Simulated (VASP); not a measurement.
# SnP5 (F-43m) in VASP: further runs

SnP5 is run at these levels: PBE; tasks: relaxation of cell and atoms.

All numbers are computed with VASP 6.6.1; they aren't measurements. Logs are shortened: lines on timing, memory, paths and dates and some standing lists are left out, and cuts for length are marked.

## Step 1: The cell of the first run

Symmetry: F-43m, No. 216, cubic system. The conventional cell has a = 7.802 Å, b = 7.802 Å, c = 7.802 Å, α = 90.00°, β = 90.00°, γ = 90.00°. Within 4.3 Å of Sn (site symmetry -43m) lie 16 P at 3.30 to 3.38 Å. Within 3.0 Å of P (site symmetry 3m) lie 3 P at 2.27 Å. P (site symmetry -43m) has 12 P at 3.20 Å and 4 Sn at 3.38 Å within 4.2 Å.

The cell was generated, and may not be a known phase.

## Step 2: Relaxation of cell and atoms, PBE

Contents of INCAR:

```
SYSTEM = SnP5
PREC = Accurate ; ENCUT = 500
EDIFF = 1E-7 ; ISMEAR = 0
SIGMA = 0.1 ; LREAL = .FALSE.
LASPH = .TRUE. ; NELM = 120
ALGO = Normal ; ISIF = 3
LWAVE = .FALSE. ; LCHARG = .FALSE.
GGA = PE ; IBRION = 2
NSW = 100 ; EDIFFG = -0.01
GGA_COMPAT = .FALSE. ; NELMIN = 4
```

Contents of KPOINTS:

```
Automatic mesh
0
G
  8 8 8
  0 0 0
```

Contents of POSCAR:

```
SnP5
1.0
    0.0000000000      3.9008027569      3.9008027569
    3.9008027569      0.0000000000      3.9008027569
    3.9008027569      3.9008027569      0.0000000000
Sn P
1 5
Direct
    0.0000000000      0.0000000000      0.0000000000
    0.8086057741      0.3971314086      0.3971314086
    0.7500000000      0.7500000000      0.7500000000
    0.3971314086      0.3971314086      0.8086057741
    0.3971314086      0.8086057741      0.3971314086
    0.3971314086      0.3971314086      0.3971314086
```

Potentials or basis: VASP PAW PBE potentials, release 64 (Sn_d, P).

Started as:

```
$ cat potpaw_PBE.64/Sn_d/POTCAR potpaw_PBE.64/P/POTCAR > POTCAR
$ mpirun -np 1 vasp_std > vasp.out
```

OUTCAR:

```text
SYSTEM = SnP5
   PREC = Accurate
   ENCUT = 500
   EDIFF = 1E-7
   ISMEAR = 0
   LREAL = .FALSE.
   LASPH = .TRUE.
   NELM = 120
   ISIF = 3
   GGA = PE
   IBRION = 2
   NSW = 100
   EDIFFG = -0.01
   NELMIN = 4

 ion  position               nearest neighbor table
   1  0.000  0.000  0.000-   2 3.30   4 3.30   5 3.30   6 3.30   6 3.30   6 3.30   2 3.30   4 3.30
                             5 3.30   4 3.30   5 3.30   2 3.30
   2  0.809  0.397  0.397-   4 2.27   5 2.27   6 2.27   1 3.30   1 3.30   1 3.30
   3  0.750  0.750  0.750-
   4  0.397  0.397  0.809-   2 2.27   5 2.27   6 2.27   1 3.30   1 3.30   1 3.30
   5  0.397  0.809  0.397-   2 2.27   4 2.27   6 2.27   1 3.30   1 3.30   1 3.30
   6  0.397  0.397  0.397-   2 2.27   4 2.27   5 2.27   1 3.30   1 3.30   1 3.30

  LATTYP: Found a face centered cubic cell.
 ALAT       =     7.8016055138

  Lattice vectors:

 A1 = (   0.0000000000,   3.9008027569,   3.9008027569)
 A2 = (   3.9008027569,   0.0000000000,   3.9008027569)
 A3 = (   3.9008027569,   3.9008027569,   0.0000000000)

Analysis of symmetry for initial positions (statically):
=====================================================================
 Subroutine PRICEL returns:
 Original cell was already a primitive cell.

 Routine SETGRP: Setting up the symmetry group for a
 face centered cubic supercell.

 Subroutine GETGRP returns: Found 24 space group operations
 (whereof 24 operations were pure point group operations)
 out of a pool of 48 trial point group operations.

The static configuration has the point symmetry T_d .

Analysis of symmetry for dynamics (positions and initial velocities):
=====================================================================
 Subroutine PRICEL returns:
 Original cell was already a primitive cell.

 Routine SETGRP: Setting up the symmetry group for a
 face centered cubic supercell.

 Subroutine GETGRP returns: Found 24 space group operations
 (whereof 24 operations were pure point group operations)
 out of a pool of 48 trial point group operations.

The dynamic configuration has the point symmetry T_d .

 Subroutine INISYM returns: Found 24 space group operations
 (whereof 24 operations are pure point group operations),
 and found     1 'primitive' translations

----------------------------------------------------------------------------------------

                                     Primitive cell

  volume of cell :     118.7113

  direct lattice vectors                    reciprocal lattice vectors
     0.000000000  3.900802757  3.900802757    -0.128178745  0.128178745  0.128178745
     3.900802757  0.000000000  3.900802757     0.128178745 -0.128178745  0.128178745
     3.900802757  3.900802757  0.000000000     0.128178745  0.128178745 -0.128178745

  length of vectors
     5.516568163  5.516568163  5.516568163     0.222012098  0.222012098  0.222012098

  position of ions in fractional coordinates (direct lattice)
     0.000000000  0.000000000  0.000000000
     0.808605774  0.397131409  0.397131409
     0.750000000  0.750000000  0.750000000
     0.397131409  0.397131409  0.808605774
     0.397131409  0.808605774  0.397131409
     0.397131409  0.397131409  0.397131409

  ion indices of the primitive-cell ions
   primitive index   ion index
                 1           1
                 2           2
                 3           3
                 4           4
                 5           5
                 6           6

----------------------------------------------------------------------------------------

 KPOINTS: Automatic mesh

Automatic generation of k-mesh.
 Grid dimensions read from file:
 generate k-points for:    8    8    8

 Generating k-lattice:

  Cartesian coordinates                     Fractional coordinates (reciprocal lattice)
    -0.016022343  0.016022343  0.016022343     0.125000000  0.000000000  0.000000000
     0.016022343 -0.016022343  0.016022343     0.000000000  0.125000000  0.000000000
     0.016022343  0.016022343 -0.016022343     0.000000000  0.000000000  0.125000000

  Length of vectors
     0.027751512  0.027751512  0.027751512

  Shift w.r.t. Gamma in fractional coordinates (k-lattice)
     0.000000000  0.000000000  0.000000000

 Subroutine IBZKPT returns following result:
 ===========================================

 Found     29 irreducible k-points:

 Following reciprocal coordinates:
            Coordinates               Weight
  0.000000  0.000000  0.000000      1.000000
  0.125000  0.000000  0.000000      8.000000
  0.250000  0.000000  0.000000      8.000000
  0.375000  0.000000  0.000000      8.000000
  0.500000  0.000000  0.000000      4.000000
  0.125000  0.125000  0.000000      6.000000
[... 16 lines left out ...]
  0.500000  0.250000  0.125000     48.000000
 -0.375000  0.250000  0.125000     24.000000
 [... further k-points ...]
   k-points           NKPTS =     29   k-points in BZ     NKDIM =     29   number of bands    NBANDS=     23
   number of dos      NEDOS =    301   number of ions     NIONS =      6
   total plane-waves  NPLWV =  64000
   dimension x,y,z NGX =    40 NGY =   40 NGZ =   40
   dimension x,y,z NGXF=    80 NGYF=   80 NGZF=   80
   ions per type =               1   5
   NGX,Y,Z   is equivalent  to a cutoff of  12.05, 12.05, 12.05 a.u.
   NGXF,Y,Z  is equivalent  to a cutoff of  24.11, 24.11, 24.11 a.u.
 SYSTEM =  SnP5
   PREC   = accura    normal or accurate (medium, high low for compatibility)
   ISTART =      0    job   : 0-new  1-cont  2-samecut
   ICHARG =      2    charge: 1-file 2-atom 10-const
   ISPIN  =      1    spin polarized calculation?
   LNONCOLLINEAR =      F non collinear calculations
   LSORBIT =      F    spin-orbit coupling
   LASPH  =      T    aspherical Exc in radial PAW
   ENCUT  =  500.0 eV  36.75 Ry    6.06 a.u.  10.06 10.06 10.06*2*pi/ulx,y,z
   NELM   =    120;   NELMIN=  4; NELMDL= -5     # of ELM steps
   EDIFF  = 0.1E-06   stopping-criterion for ELM
   LREAL  =      F    real-space projection
   EDIFFG = -.1E-01   stopping-criterion for IOM
   NSW    =    100    number of steps for IOM
   IBRION =      2    ionic relax: 0-MD 1-quasi-New 2-CG
   NFREE  =      1    steps in history (QN), initial steepest desc. (CG)
   ISIF   =      3    stress and relaxation
   ISYM   =      2    0-nonsym 1-usesym 2-fastsym
   POTIM  = 0.5000    time-step for ionic-motion
   TEBEG  =    0.0;   TEEND  =   0.0 temperature during run
   PSTRESS=    0.0 pullay stress
   NELECT =      39.0000    total number of electrons
   NUPDOWN=      -1.0000    fix difference up-down
   EMIN   =  10.00;   EMAX   =-10.00  energy-range for DOS
   EFERMI =   0.00;   METHOD = LEGACY
   ISMEAR =     0;   SIGMA  =   0.10  broadening in eV -4-tet -1-fermi 0-gaus
   EFERMI_NEDOS =   21; number of points for ismear=-14 and -15
   IALGO  =     38    algorithm
   IMIX   =      4    mixing-type and parameters
     AMIX     =   0.40;   BMIX     =  1.00
     AMIX_MAG =   1.60;   BMIX_MAG =  1.00
  volume/ion in A,a.u.               =      19.79       133.52
  Fermi-wavevector in a.u.,A,eV,Ry     =   1.129620  2.134672 17.361597  1.276041
  Thomas-Fermi vector in A             =   2.266314
   LORBIT       =      0    0 simple, 1 ext, 2 COOP (PROOUT), +10 PAW based schemes
   GGA     = PE    functional components
   LHFCALC =     F    Hartree Fock is set to
   AEXX    =    0.0000 exact exchange contribution
   IVDW    =     0    specifies the selected vdW correction
   LEPSILON=     F    determine dielectric tensor
   LRPA    =     F    only Hartree local field effects (RPA)
 conjugate gradient relaxation of ions
 non-spin polarized calculation
 Gauss-broadening in eV      SIGMA  =   0.10
  energy-cutoff  :      500.00
  volume of cell :      118.71
 maximum number of plane-waves:      3042
   NGX = 21   NGY = 21   NGZ = 21

--------------------------------------- Ionic step        1  -------------------------------------------

 number of electron      39.0000008 magnetization

 Free energy of the ion-electron system (eV)
  ---------------------------------------------------
  ext. energy  EPLUGINS =         0.00000000
  ---------------------------------------------------
  free energy    TOTEN  =       -27.02919573 eV

  energy without entropy =      -27.00289229  energy(sigma->0) =      -27.01604401

------------------------ aborting loop because EDIFF is reached ----------------------------------------

  FORCE on cell =-STRESS in cart. coord.  units (eV):
  Direction    XX          YY          ZZ          XY          YZ          ZX
  --------------------------------------------------------------------------------------
  -------------------------------------------------------------------------------------
  Total       -0.1779002     -0.1779002     -0.1779002     -0.0000000     -0.0000000     -0.0000000
  in kB       -2.4010163     -2.4010163     -2.4010163     -0.0000000     -0.0000000     -0.0000000
  external PRESSURE =      -2.4010163 kB  Pullay stress =       0.0000000 kB

 VOLUME and BASIS-vectors are now :
 -----------------------------------------------------------------------------
  energy-cutoff  :      500.00
  volume of cell :      118.71
      direct lattice vectors                 reciprocal lattice vectors
     0.000000000  3.900802757  3.900802757    -0.128178745  0.128178745  0.128178745
     3.900802757  0.000000000  3.900802757     0.128178745 -0.128178745  0.128178745
     3.900802757  3.900802757  0.000000000     0.128178745  0.128178745 -0.128178745
[... 121 lines left out ...]
 POSITION                                       TOTAL-FORCE (eV/Angst)
 -----------------------------------------------------------------------------------
      3.89954      3.89954      0.00000        -0.000000     -0.000000      0.000000
      3.09926      4.69982      4.69982         0.006613     -0.006613     -0.006613
      5.84931      5.84931      5.84931        -0.000000      0.000000      0.000000
      4.69982      4.69982      3.09926        -0.006613     -0.006613      0.006613
      4.69982      3.09926      4.69982        -0.006613      0.006613     -0.006613
      3.09926      3.09926      3.09926         0.006613      0.006613      0.006613
 -----------------------------------------------------------------------------------
    total drift:                                0.000000      0.000000      0.000000

  FREE ENERGIE OF THE ION-ELECTRON SYSTEM (eV)
  ---------------------------------------------------
  free  energy   TOTEN  =       -27.0300245668 eV

  energy  without entropy=      -27.0033636631  energy(sigma->0) =      -27.01669411

--------------------------------------- Ionic step        5  -------------------------------------------

 number of electron      39.0000009 magnetization

 Free energy of the ion-electron system (eV)
  ---------------------------------------------------
  ext. energy  EPLUGINS =         0.00000000
  ---------------------------------------------------
  free energy    TOTEN  =       -27.03019892 eV

  energy without entropy =      -27.00332732  energy(sigma->0) =      -27.01676312

 E-fermi :   7.0264     XC(G=0): -10.2671

 val. band max:        7.0253076708   @ k =  -0.2500   0.3750   0.1250
 cond. band min:       7.0437260860   @ k =   0.5000   0.3750   0.1250
 fundamental gap:      0.0184184152
 Fermi energy:         7.0264243068

 k-point     1 :       0.0000    0.0000    0.0000
  band No.  band energies     occupation
      1     -14.8746      2.00000
      2     -14.8746      2.00000
      3     -14.8693      2.00000
      4     -14.8693      2.00000
      5     -14.8693      2.00000
      6      -8.8467      2.00000
[... 15 lines left out ...]
     22       9.1430      0.00000
     23       9.1430      0.00000
[... 575 lines left out ...]
      1     -14.8754      2.00000
      2     -14.8747      2.00000
      3     -14.8692      2.00000
      4     -14.8688      2.00000
      5     -14.8684      2.00000
      6      -8.5106      2.00000
[... 15 lines left out ...]
     22       8.3988      0.00000
     23       8.8743      0.00000

 [... further k-points ...]

------------------------ aborting loop because EDIFF is reached ----------------------------------------

  FORCE on cell =-STRESS in cart. coord.  units (eV):
  Direction    XX          YY          ZZ          XY          YZ          ZX
  --------------------------------------------------------------------------------------
  -------------------------------------------------------------------------------------
  Total        0.0324849      0.0324849      0.0324849     -0.0000000      0.0000000      0.0000000
  in kB        0.4377541      0.4377541      0.4377541     -0.0000000      0.0000000      0.0000000
  external PRESSURE =       0.4377541 kB  Pullay stress =       0.0000000 kB

 VOLUME and BASIS-vectors are now :
 -----------------------------------------------------------------------------
  energy-cutoff  :      500.00
  volume of cell :      118.89
      direct lattice vectors                 reciprocal lattice vectors
    -0.000000000  3.902807068  3.902807068    -0.128112918  0.128112918  0.128112918
     3.902807068 -0.000000000  3.902807068     0.128112918 -0.128112918  0.128112918
     3.902807068  3.902807068  0.000000000     0.128112918  0.128112918 -0.128112918

 POSITION                                       TOTAL-FORCE (eV/Angst)
 -----------------------------------------------------------------------------------
     -0.00000      3.90281      3.90281         0.000000      0.000000      0.000000
      3.10294      4.70268      4.70268         0.002301     -0.002301     -0.002301
      5.85421      5.85421      5.85421         0.000000      0.000000      0.000000
      4.70268      4.70268      3.10294        -0.002301     -0.002301      0.002301
      4.70268      3.10294      4.70268        -0.002301      0.002301     -0.002301
      3.10294      3.10294      3.10294         0.002301      0.002301      0.002301
 -----------------------------------------------------------------------------------
    total drift:                                0.000000      0.000000      0.000000

  FREE ENERGIE OF THE ION-ELECTRON SYSTEM (eV)
  ---------------------------------------------------
  free  energy   TOTEN  =       -27.0301989234 eV

  energy  without entropy=      -27.0033273207  energy(sigma->0) =      -27.01676312

 reached required accuracy - stopping structural energy minimisation
```

It took 6.7 min on 1 thread of Oxide Virtual Turin-like, shared host; peak memory 0.25 GiB.

What came out:

```
Free energy                           : -27.0302 eV
Relaxed volume                        : 19.82 Å³/atom
Relaxed cell                          : a = 5.519 Å, b = 5.519 Å, c = 5.519 Å, α = 60.00°, β = 60.00°, γ = 60.00°
Space group after relaxing (to 0.1 Å) : F-43m (No. 216)
Energy gained by relaxing             : 0.2 meV/atom
Ionic steps                           : 5
Pressure after relaxing               : 0.0 GPa
Largest force after relaxing          : 0.004 eV/Å
Band gap on the k mesh                : zero (an odd number of electrons rules out a gap without spin polarisation)
```

Forces in eV/Å, atoms in the order of the input:
```
Sn   0.000  0.000  0.000
P    0.002 -0.002 -0.002
P    0.000  0.000  0.000
P   -0.002 -0.002  0.002
P   -0.002  0.002 -0.002
P    0.002  0.002  0.002
```

Step by step:
```csv
step,energy change (eV),largest force (eV/Å),pressure (GPa),volume (Å³)
1,0.0000,0.0987,-0.24,118.71
2,-0.0001,0.0621,0.40,118.20
3,-0.0007,0.0153,0.10,118.44
4,-0.0008,0.0115,0.08,118.60
5,-0.0010,0.0040,0.04,118.89
```

Final structure:
```cif
data_structure
_symmetry_space_group_name_H-M 'P 1'
_symmetry_Int_Tables_number 1
_cell_length_a 5.5194
_cell_length_b 5.5194
_cell_length_c 5.5194
_cell_angle_alpha 60.000
_cell_angle_beta 60.000
_cell_angle_gamma 60.000
_cell_volume 118.89
loop_
_atom_site_label
_atom_site_type_symbol
_atom_site_fract_x
_atom_site_fract_y
_atom_site_fract_z
_atom_site_occupancy
Sn1 Sn 0.00000 0.00000 0.00000 1
P1 P 0.80742 0.39753 0.39753 1
P2 P 0.75000 0.75000 0.75000 1
P3 P 0.39753 0.39753 0.80742 1
P4 P 0.39753 0.80742 0.39753 1
P5 P 0.39753 0.39753 0.39753 1
```

Levels at points of the mesh, in eV from the Fermi level:
```
           k point  band 16  band 17  band 18  band 19  band 20  band 21  band 22  band 23
(0.00, 0.00, 0.00)    -3.25    -3.25    -1.69    -1.69    -1.69     2.12     2.12     2.12
(0.50, 0.00, 0.00)    -2.77    -2.77    -1.03    -1.03    -0.15     1.65     1.65     1.78
(0.50, 0.50, 0.00)    -2.31    -1.67    -1.67    -1.34     0.20     0.53     0.67     1.32
```

Caveat: spin-orbit coupling is left out, which moves the levels of the heavy elements; an odd number of electrons without spin polarisation forces a metal; a magnetic or distorted state may lie lower.

(Continued in part 2 of 2.)
